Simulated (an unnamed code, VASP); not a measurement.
## Two plane-wave programs on H5NO

INCAR

```
SYSTEM = H5NO
ALGO = Normal
EDIFF = 1E-8
ENCUT = 520
GGA = PS
ISIF = 2
ISMEAR = -1
LASPH = .TRUE.
LCHARG = .FALSE.
LEFG = .TRUE.
LREAL = Auto
LWAVE = .FALSE.
NBANDS = 52
NELM = 80
PREC = Accurate
SIGMA = 0.02
```

KPOINTS

```
k-points
0
G
  4 4 3
  0 0 0
```

File POSCAR:

```
H5NO
1.0
    5.0854110000      0.0000000000      0.0000000000
    0.0000000000      6.1959920000      0.0000000000
    0.0000000000      0.0000000000      7.8345340000
H N O
20 4 4
Direct
    0.7508360000      0.7157120000      0.3616810000
    0.7425410000      0.6990540000      0.5635720000
    0.4205520000      0.4230320000      0.3742950000
    0.7599960000      0.3038160000      0.5939560000
    0.0961920000      0.4218740000      0.3760640000
    0.7491640000      0.2842880000      0.8616810000
    0.7574590000      0.3009460000      0.0635720000
    0.4038080000      0.5781260000      0.8760640000
    0.7400040000      0.6961840000      0.0939560000
    0.0794480000      0.5769680000      0.8742950000
    0.2425410000      0.8009460000      0.4364280000
    0.2508360000      0.7842880000      0.6383190000
    0.9205520000      0.0769680000      0.6257050000
    0.2599960000      0.1961840000      0.4060440000
    0.5961920000      0.0781260000      0.6239360000
    0.2491640000      0.2157120000      0.1383190000
    0.2574590000      0.1990540000      0.9364280000
    0.5794480000      0.9230320000      0.1257050000
    0.9038080000      0.9218740000      0.1239360000
    0.2400040000      0.8038160000      0.9060440000
    0.7417360000      0.8363700000      0.1637560000
    0.7582640000      0.1636300000      0.6637560000
    0.2417360000      0.6636300000      0.8362440000
    0.2582640000      0.3363700000      0.3362440000
    0.7620990000      0.6100670000      0.4615740000
    0.7379010000      0.3899330000      0.9615740000
    0.2620990000      0.8899330000      0.5384260000
    0.2379010000      0.1100670000      0.0384260000
```

Input for the unnamed code:

```yaml
crystal:
  lattice:
    - [5.085411, 0.0, 0.0]
    - [0.0, 6.195992, 0.0]
    - [0.0, 0.0, 7.834534]
  atoms:
    - { symbol: H, position: [0.750836, 0.715712, 0.361681] }
    - { symbol: H, position: [0.742541, 0.699054, 0.563572] }
    - { symbol: H, position: [0.420552, 0.423032, 0.374295] }
    - { symbol: H, position: [0.759996, 0.303816, 0.593956] }
    - { symbol: H, position: [0.096192, 0.421874, 0.376064] }
    - { symbol: H, position: [0.749164, 0.284288, 0.861681] }
    - { symbol: H, position: [0.757459, 0.300946, 0.063572] }
    - { symbol: H, position: [0.403808, 0.578126, 0.876064] }
    - { symbol: H, position: [0.740004, 0.696184, 0.093956] }
    - { symbol: H, position: [0.079448, 0.576968, 0.874295] }
    - { symbol: H, position: [0.242541, 0.800946, 0.436428] }
    - { symbol: H, position: [0.250836, 0.784288, 0.638319] }
    - { symbol: H, position: [0.920552, 0.076968, 0.625705] }
    - { symbol: H, position: [0.259996, 0.196184, 0.406044] }
    - { symbol: H, position: [0.596192, 0.078126, 0.623936] }
    - { symbol: H, position: [0.249164, 0.215712, 0.138319] }
    - { symbol: H, position: [0.257459, 0.199054, 0.936428] }
    - { symbol: H, position: [0.579448, 0.923032, 0.125705] }
    - { symbol: H, position: [0.903808, 0.921874, 0.123936] }
    - { symbol: H, position: [0.240004, 0.803816, 0.906044] }
    - { symbol: "N", position: [0.741736, 0.83637, 0.163756] }
    - { symbol: "N", position: [0.758264, 0.16363, 0.663756] }
    - { symbol: "N", position: [0.241736, 0.66363, 0.836244] }
    - { symbol: "N", position: [0.258264, 0.33637, 0.336244] }
    - { symbol: O, position: [0.762099, 0.610067, 0.461574] }
    - { symbol: O, position: [0.737901, 0.389933, 0.961574] }
    - { symbol: O, position: [0.262099, 0.889933, 0.538426] }
    - { symbol: O, position: [0.237901, 0.110067, 0.038426] }
kpoints:
  mp_grid: { grid: [4, 4, 3] }
scf:
  occupations: { method: fermi_dirac, width: 0.02 }
hamiltonian:
  xc: pbesol
  pseudopotentials: { kind: paw }
output:
  forces: true
  stress: true
  populations: true
  efg:
    quadrupole_moments_barn: { H: 0.00285783, "N": 0.02044, O: -0.02558 }
    contact_densities: true
```

Alike in both runs: task electric field gradients; functional PBEsol; k mesh 4 × 4 × 3; occupations fermi-dirac, width 0.02 eV; no spin polarisation.

|  | VASP | unnamed code |
| --- | --- | --- |
| version | VASP 6.6.1 | unnamed code |
| potentials or method | VASP PAW PBE potentials, release 64 (H, N, O) | plane-wave PAW, scalar-relativistic |
| plane-wave cutoff (eV) | 520 | 420 |
| valence electrons in the cell | 64 | 64 |

|  | VASP | unnamed code | unnamed code less VASP |
| --- | --- | --- | --- |
| gap on the k mesh at the Fermi level (eV) | 4.44 | 4.45 | +0.007 |
| pressure (GPa) | -0.5 | -0.4 | +0.07 |
| traceless stress, the component that is largest in VASP (GPa) | -0.22 | -0.37 | -0.148 |
| rms of the force components (eV/Å) | 0.115 | 0.104 | -0.0105 |
| size of Vzz on the site where it differs most (V/Å²) | 61.5 | 64.0 | +2.51 |

VASP's potentials were made for PBE, not for PBEsol. Atom by atom the forces differ by 0.046 eV/Å (rms over components).

Time and hardware:

- unnamed code: 38 s of wall time on 1 thread of an Arm Neoverse V1, started by `dft run input.yaml --threads 1 --pin off --max-ram 2560MiB --backend cpu --events-out ev --progress --plain --runs-dir out`.

Each time is that of a single run on a host shared with other jobs, which can slow it. A run may also have computed things that aren't shown. The unnamed code was a development build.
